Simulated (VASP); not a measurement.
# Sc in VASP: single point with PBEsol+D4

Aim: the single point of Sc with PBEsol+D4.

Everything below comes from runs of VASP 6.6.1. Logs are shortened: lines on timing, memory, paths and dates and some standing lists are left out, and cuts for length are marked.

### 1 The cell of the first run

The cell holds a slab with vacuum, 4 atoms: a = 3.131 Å, b = 3.131 Å, c = 27.634 Å, α = 90.00°, β = 90.00°, γ = 120.00°.

### 2 Single point, PBEsol+D4

The input, INCAR:

```
SYSTEM = Sc
PREC     = Accurate       ! precision mode
ENCUT    = 400            ! plane-wave cutoff, eV
EDIFF    = 1E-6           ! SCF threshold, eV
ISMEAR   = 1              ! smearing method
SIGMA    = 0.1            ! smearing width, eV
LREAL    = .False.        ! projectors in reciprocal space
LASPH    = .True.         ! aspherical terms in the spheres
NELM     = 120            ! most SCF steps
ALGO     = Normal         ! electronic algorithm
ISIF     = 2              ! what is computed and relaxed
LWAVE    = .False.        ! write WAVECAR
LCHARG   = .False.        ! write CHGCAR
LDIPOL   = .True.       
IDIPOL   = 3            
DIPOL    = 0.5 0.5 0.394
GGA      = PS             ! functional
IVDW     = 13             ! dispersion correction
NBANDS   = 30             ! bands
GGA_COMPAT= .False.      
NELMDL   = -8
```

The input, KPOINTS:

```
Automatic mesh
0
Gamma
  12 12 1
  0 0 0
```

The input, POSCAR:

```
Sc
1.0
    3.1307378103      0.0000000000      0.0000000000
   -1.5653689052      2.7112984763      0.0000000000
    0.0000000000      0.0000000000     27.6340224678
Sc
4
Direct
    0.6666666667      0.3333333333      0.2533109325
    0.3333333333      0.6666666667      0.3458174628
    0.6666666667      0.3333333333      0.4396419014
    0.3333333333      0.6666666667      0.5353975924
```

Potentials or basis: VASP PAW PBE potentials, release 64 (Sc_sv).

Started as:

```
> cat potpaw_PBE.64/Sc_sv/POTCAR > POTCAR
> mpirun -np 1 vasp_std > vasp.out
```

OUTCAR:

```text
SYSTEM = Sc
   PREC = Accurate
   ENCUT = 400
   EDIFF = 1E-6
   ISMEAR = 1
   LREAL = .False.
   LASPH = .True.
   NELM = 120
   ISIF = 2
   GGA = PS
   IVDW = 13
   NELMDL = -8

 ion  position               nearest neighbor table
   1  0.667  0.333  0.253-   2 3.13   2 3.13   2 3.13
   2  0.333  0.667  0.346-   1 3.13   1 3.13   1 3.13   3 3.16   3 3.16   3 3.16
   3  0.667  0.333  0.440-   2 3.16   2 3.16   2 3.16   4 3.20   4 3.20   4 3.20
   4  0.333  0.667  0.535-   3 3.20   3 3.20   3 3.20

  LATTYP: Found a hexagonal cell.
 ALAT       =     3.1307378103
 C/A-ratio  =     8.8266805278

  Lattice vectors:

 A1 = (   3.1307378103,   0.0000000000,   0.0000000000)
 A2 = (  -1.5653689052,   2.7112984763,   0.0000000000)
 A3 = (   0.0000000000,   0.0000000000,  27.6340224678)

Analysis of symmetry for initial positions (statically):
=====================================================================
 Subroutine PRICEL returns:
 Original cell was already a primitive cell.

 Routine SETGRP: Setting up the symmetry group for a
 hexagonal supercell.

 Subroutine GETGRP returns: Found  6 space group operations
 (whereof  6 operations were pure point group operations)
 out of a pool of 24 trial point group operations.

The static configuration has the point symmetry C_3v.

Analysis of symmetry for dynamics (positions and initial velocities):
=====================================================================
 Subroutine PRICEL returns:
 Original cell was already a primitive cell.

 Routine SETGRP: Setting up the symmetry group for a
 hexagonal supercell.

 Subroutine GETGRP returns: Found  6 space group operations
 (whereof  6 operations were pure point group operations)
 out of a pool of 24 trial point group operations.

The dynamic configuration has the point symmetry C_3v.

 Subroutine INISYM returns: Found  6 space group operations
 (whereof  6 operations are pure point group operations),
 and found     1 'primitive' translations

----------------------------------------------------------------------------------------

                                     Primitive cell

  volume of cell :     234.5677

  direct lattice vectors                    reciprocal lattice vectors
     3.130737810  0.000000000  0.000000000     0.319413525  0.184413485  0.000000000
    -1.565368905  2.711298476  0.000000000     0.000000000  0.368826969  0.000000000
     0.000000000  0.000000000 27.634022468     0.000000000  0.000000000  0.036187276

  length of vectors
     3.130737810  3.130737810 27.634022468     0.368826969  0.368826969  0.036187276

  position of ions in fractional coordinates (direct lattice)
     0.666666667  0.333333333  0.253310932
     0.333333333  0.666666667  0.345817463
     0.666666667  0.333333333  0.439641901
     0.333333333  0.666666667  0.535397592

  ion indices of the primitive-cell ions
   primitive index   ion index
                 1           1
                 2           2
                 3           3
                 4           4

----------------------------------------------------------------------------------------

 KPOINTS: Automatic mesh

Automatic generation of k-mesh.
 Grid dimensions read from file:
 generate k-points for:   12   12    1

 Generating k-lattice:

  Cartesian coordinates                     Fractional coordinates (reciprocal lattice)
     0.026617794  0.015367790  0.000000000     0.083333333 -0.000000000  0.000000000
     0.000000000  0.030735581  0.000000000     0.000000000  0.083333333  0.000000000
     0.000000000  0.000000000  0.036187276     0.000000000  0.000000000  1.000000000

  Length of vectors
     0.030735581  0.030735581  0.036187276

  Shift w.r.t. Gamma in fractional coordinates (k-lattice)
     0.000000000  0.000000000  0.000000000

 Subroutine IBZKPT returns following result:
 ===========================================

 Found     19 irreducible k-points:

 Following reciprocal coordinates:
            Coordinates               Weight
  0.000000  0.000000  0.000000      1.000000
  0.083333  0.000000  0.000000      6.000000
  0.166667  0.000000  0.000000      6.000000
  0.250000  0.000000  0.000000      6.000000
  0.333333  0.000000  0.000000      6.000000
  0.416667  0.000000  0.000000      6.000000
[... 11 lines left out ...]
  0.333333  0.250000  0.000000     12.000000
  0.333333  0.333333  0.000000      2.000000
   k-points           NKPTS =     19   k-points in BZ     NKDIM =     19   number of bands    NBANDS=     30
   number of dos      NEDOS =    301   number of ions     NIONS =      4
   total plane-waves  NPLWV =  72000
   dimension x,y,z NGX =    20 NGY =   20 NGZ =  180
   dimension x,y,z NGXF=    40 NGYF=   40 NGZF=  360
   ions per type =               4
   NGX,Y,Z   is equivalent  to a cutoff of  10.62, 10.62, 10.83 a.u.
   NGXF,Y,Z  is equivalent  to a cutoff of  21.24, 21.24, 21.66 a.u.
 SYSTEM =  Sc
   PREC   = accura    normal or accurate (medium, high low for compatibility)
   ISTART =      0    job   : 0-new  1-cont  2-samecut
   ICHARG =      2    charge: 1-file 2-atom 10-const
   ISPIN  =      1    spin polarized calculation?
   LNONCOLLINEAR =      F non collinear calculations
   LSORBIT =      F    spin-orbit coupling
   LASPH  =      T    aspherical Exc in radial PAW
   ENCUT  =  400.0 eV  29.40 Ry    5.42 a.u.   5.11  5.11 45.06*2*pi/ulx,y,z
   NELM   =    120;   NELMIN=  2; NELMDL= -8     # of ELM steps
   EDIFF  = 0.1E-05   stopping-criterion for ELM
   LREAL  =      F    real-space projection
[... 7 lines left out ...]
   TEBEG  =    0.0;   TEEND  =   0.0 temperature during run
   PSTRESS=    0.0 pullay stress
   NELECT =      44.0000    total number of electrons
   NUPDOWN=      -1.0000    fix difference up-down
   EMIN   =  10.00;   EMAX   =-10.00  energy-range for DOS
   EFERMI =   0.00;   METHOD = LEGACY
   ISMEAR =     1;   SIGMA  =   0.10  broadening in eV -4-tet -1-fermi 0-gaus
   EFERMI_NEDOS =   21; number of points for ismear=-14 and -15
   IALGO  =     38    algorithm
   IMIX   =      4    mixing-type and parameters
     AMIX     =   0.40;   BMIX     =  1.00
     AMIX_MAG =   1.60;   BMIX_MAG =  1.00
  volume/ion in A,a.u.               =      58.64       395.74
  Fermi-wavevector in a.u.,A,eV,Ry     =   0.937137  1.770932 11.948983  0.878225
  Thomas-Fermi vector in A             =   2.064217
   LORBIT       =      0    0 simple, 1 ext, 2 COOP (PROOUT), +10 PAW based schemes
   GGA     = PS    functional components
   LHFCALC =     F    Hartree Fock is set to
   AEXX    =    0.0000 exact exchange contribution
   IVDW    =    13    specifies the selected vdW correction
   LEPSILON=     F    determine dielectric tensor
   LRPA    =     F    only Hartree local field effects (RPA)
 non-spin polarized calculation
 Methfessel and Paxton  Order N= 1 SIGMA  =   0.10
  energy-cutoff  :      400.00
  volume of cell :      234.57
 maximum number of plane-waves:      4287
   NGX = 11   NGY = 11   NGZ = 91

 dipolmoment           0.000000      0.000000     -0.004876 electrons x Angstroem

 number of electron      43.9999996 magnetization

 dipolmoment           0.000000      0.000000      0.004670 electrons x Angstroem

 Free energy of the ion-electron system (eV)
  ---------------------------------------------------
  ext. energy  EPLUGINS =         0.00000000
  ---------------------------------------------------
  free energy    TOTEN  =       -24.72608075 eV

  energy without entropy =      -24.71946358  energy(sigma->0) =      -24.72387503

 E-fermi :  -0.6012     XC(G=0):  -4.6784

 val. band max:       -0.6055013552   @ k =   0.1667   0.0833   0.0000
 cond. band min:      -0.5856575088   @ k =   0.0833   0.0833   0.0000
 fundamental gap:      0.0198438464
 Fermi energy:        -0.6012368947

 k-point     1 :       0.0000    0.0000    0.0000
  band No.  band energies     occupation
      1     -49.9677      2.00000
      2     -49.8875      2.00000
      3     -49.4555      2.00000
      4     -49.3569      2.00000
      5     -28.7789      2.00000
      6     -28.7131      2.00000
[... 22 lines left out ...]
     29       1.0289     -0.00000
     30       1.2210     -0.00000

 k-point     2 :       0.0833    0.0000    0.0000
  band No.  band energies     occupation
      1     -49.9631      2.00000
      2     -49.8828      2.00000
      3     -49.4505      2.00000
      4     -49.3526      2.00000
      5     -28.7729      2.00000
      6     -28.7069      2.00000
[... 22 lines left out ...]
     29       1.0998     -0.00000
     30       1.1382     -0.00000

 k-point     3 :       0.1667    0.0000    0.0000
  band No.  band energies     occupation
      1     -49.9507      2.00000
      2     -49.8703      2.00000
      3     -49.4373      2.00000
      4     -49.3413      2.00000
      5     -28.7567      2.00000
      6     -28.6900      2.00000
[... 22 lines left out ...]
     29       1.2623     -0.00000
     30       1.4028      0.00000

 k-point     4 :       0.2500    0.0000    0.0000
  band No.  band energies     occupation
      1     -49.9338      2.00000
      2     -49.8531      2.00000
      3     -49.4192      2.00000
      4     -49.3257      2.00000
      5     -28.7359      2.00000
      6     -28.6716      2.00000
[... 22 lines left out ...]
     29       1.4991      0.00000
     30       1.6003      0.00000

 k-point     5 :       0.3333    0.0000    0.0000
  band No.  band energies     occupation
      1     -49.9168      2.00000
      2     -49.8358      2.00000
      3     -49.4010      2.00000
      4     -49.3101      2.00000
      5     -28.7855      2.00000
      6     -28.7193      2.00000
[... 22 lines left out ...]
     29       1.4445      0.00000
     30       1.7655      0.00000
[... 361 lines left out ...]
     29       0.8324     -0.00000
     30       1.5181      0.00000

 k-point    17 :       0.2500    0.2500    0.0000
  band No.  band energies     occupation
      1     -49.8997      2.00000
      2     -49.8185      2.00000
      3     -49.3827      2.00000
      4     -49.2945      2.00000
      5     -28.8101      2.00000
      6     -28.7435      2.00000
[... 22 lines left out ...]
     29       0.8169     -0.00000
     30       1.3604     -0.00000

 k-point    18 :       0.3333    0.2500    0.0000
  band No.  band energies     occupation
      1     -49.8934      2.00000
      2     -49.8122      2.00000
      3     -49.3759      2.00000
      4     -49.2887      2.00000
      5     -28.8138      2.00000
      6     -28.7471      2.00000
[... 22 lines left out ...]
     29       0.5161     -0.00000
     30       1.5165      0.00000

 k-point    19 :       0.3333    0.3333    0.0000
  band No.  band energies     occupation
      1     -49.8912      2.00000
      2     -49.8099      2.00000
      3     -49.3735      2.00000
      4     -49.2867      2.00000
      5     -28.7604      2.00000
      6     -28.7542      2.00000
[... 22 lines left out ...]
     29       0.2799     -0.00000
     30       1.5861      0.00000

------------------------ aborting loop because EDIFF is reached ----------------------------------------

 vacuum level on the upper side and lower side of the slab       (xc-potential included)        -0.247        -0.350

  DFT-D4 for vdW energy calculation

  Edisp (eV):   -0.51234

  FORCE on cell =-STRESS in cart. coord.  units (eV):
  Direction    XX          YY          ZZ          XY          YZ          ZX
  --------------------------------------------------------------------------------------
  -------------------------------------------------------------------------------------
  Total       1.67894     1.67894    -0.35395    -0.00000    -0.00000    -0.00000
  in kB      11.46770    11.46770    -2.41758    -0.00000    -0.00000    -0.00000
  external pressure =        6.84 kB  Pullay stress =        0.00 kB

 VOLUME and BASIS-vectors are now :
 -----------------------------------------------------------------------------
  energy-cutoff  :      400.00
  volume of cell :      234.57
      direct lattice vectors                 reciprocal lattice vectors
     3.130737810  0.000000000  0.000000000     0.319413525  0.184413485  0.000000000
    -1.565368905  2.711298476  0.000000000     0.000000000  0.368826969  0.000000000
     0.000000000  0.000000000 27.634022468     0.000000000  0.000000000  0.036187276

 POSITION                                       TOTAL-FORCE (eV/Angst)
 -----------------------------------------------------------------------------------
      1.56537      0.90377      7.00000         0.000000     -0.000000      0.003904
     -0.00000      1.80753      9.55633        -0.000000      0.000000     -0.052340
      1.56537      0.90377     12.14907         0.000000     -0.000000      0.195575
     -0.00000      1.80753     14.79519        -0.000000     -0.000000     -0.147138
 -----------------------------------------------------------------------------------
    total drift:                                0.000000      0.000000     -0.000655

  FREE ENERGIE OF THE ION-ELECTRON SYSTEM (eV)
  ---------------------------------------------------
  free  energy   TOTEN  =       -25.2384234289 eV

  energy  without entropy=      -25.2318062586  energy(sigma->0) =      -25.23621771

 vacuum level on the upper side and lower side of the slab         2.927         2.822
```

Run time: 4.1 min. Hardware: 1 thread of Intel Xeon 8481C, shared host; peak memory 0.29 GiB.

Results:

```
Free energy                : -25.2384 eV
Largest force              : 0.196 eV/Å
Band gap on the k mesh     : zero (bands 22 and 23 overlap by 0.16 eV)
Dispersion energy per atom : -0.128 eV
```

Forces in eV/Å, atoms in the order of the input:
```
Sc   0.000  0.000  0.004
Sc   0.000  0.000 -0.052
Sc   0.000  0.000  0.196
Sc   0.000  0.000 -0.147
```

Caveat: the PAW data sets were made with another functional, which shifts forces and pressure a little.
